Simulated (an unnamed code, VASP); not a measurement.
## PbO: VASP beside the unnamed code

INCAR

```
PREC = Accurate
ENCUT = 520
EDIFF = 1E-6
ISMEAR = 0
SIGMA = 0.02
LREAL = False
LASPH = True
NELM = 150
ALGO = Normal
ISIF = 2
LWAVE = False
LCHARG = True
MAGMOM = 0 0 0 0 0 0 0 0 0 0 0 0
LORBIT = 11
LSORBIT = True
GGA_COMPAT = False
LORBMOM = True
LDIPOL = True
IDIPOL = 3
DIPOL = 0.5 0.5 0.500
GGA = PE
IVDW = 12
LVHAR = True
LVACPOTAV = True
NBANDS = 54
```

File KPOINTS:

```
Automatic mesh
0
Gamma
  6 6 1
```

POSCAR

```
PbO
1.0
    3.6129348358      0.0000000000      0.0000000000
    0.0000000000      3.5412690411      0.0000000000
    0.0000000000      0.0000000000     30.0000000000
Pb O
2 2
Direct
    0.0721710159      0.2500000000      0.5461404307
    0.5721710159      0.7500000000      0.4538595693
    0.4878289841      0.7500000000      0.5279690751
   -0.0121710159      0.2500000000      0.4720309249
```

Input for the unnamed code:

```yaml
crystal:
  lattice:
    - [3.6129348358, 0.0, 0.0]
    - [0.0, 3.5412690411, 0.0]
    - [0.0, 0.0, 30.0]
  atoms:
    - { symbol: Pb, position: [0.0721710159, 0.25, 0.5461404307] }
    - { symbol: Pb, position: [0.5721710159, 0.75, 0.4538595693] }
    - { symbol: O, position: [0.4878289841, 0.75, 0.5279690751] }
    - { symbol: O, position: [-0.0121710159, 0.25, 0.4720309249] }
  periodic: [true, true, false]
basis:
  ecutwfc: 420
kpoints:
  mp_grid: { grid: [6, 6, 1] }
  band_path:
    path:
      - [0, 0, 0]
      - [0.5, 0, 0]
      - [0.5, 0.5, 0]
      - [0, 0.5, 0]
      - [0, 0, 0]
      - [0.5, 0.5, 0]
    npoints: 16
hamiltonian:
  xc: pbe
  dispersion: d3bj
scf:
  occupations: { method: gaussian, width: 0.02 }
output:
  forces: true
  stress: true
  eigenvalues: true
  populations: true
  write_density: true
  write_potential: true
  elf: true
  volumetric_format: npy
magnetization:
  noncollinear: true
  spin_orbit: true
```

Alike in both runs: task single point; functional PBE; dispersion D3(BJ); k mesh 6 × 6 × 1; occupations gaussian, width 0.02 eV; non-collinear spin, spin-orbit coupling.

|  | VASP | unnamed code |
| --- | --- | --- |
| version | VASP 6.6.1 | unnamed code |
| potentials or method | VASP PAW PBE potentials, release 64 (Pb_d, O), cutoff 520 eV | plane waves, PAW |
| valence electrons in the cell | 40 | 40 |

```tsv
	VASP	unnamed code	unnamed code less VASP
rms of the force components (eV/Å)	0.017	0.040	+0.0221
net moment per atom (μB)	0.00	0.00	0.000
```

Atom by atom the forces differ by 0.029 eV/Å (rms over components). The unnamed code's warnings: xc potential rough in thin density.

Cost of the runs:

- unnamed code: 5.5 min of wall time on 1 thread (processor not recorded), started by `dft run input.yaml --threads 1 --pin off --max-ram 3072MiB --backend cpu --events-out ev --progress --plain --runs-dir out`.

Each time is that of a single run on a shared host, so it is rough. A run may also have computed things that aren't shown. The unnamed code was a development build. These times show the scale of the cost.
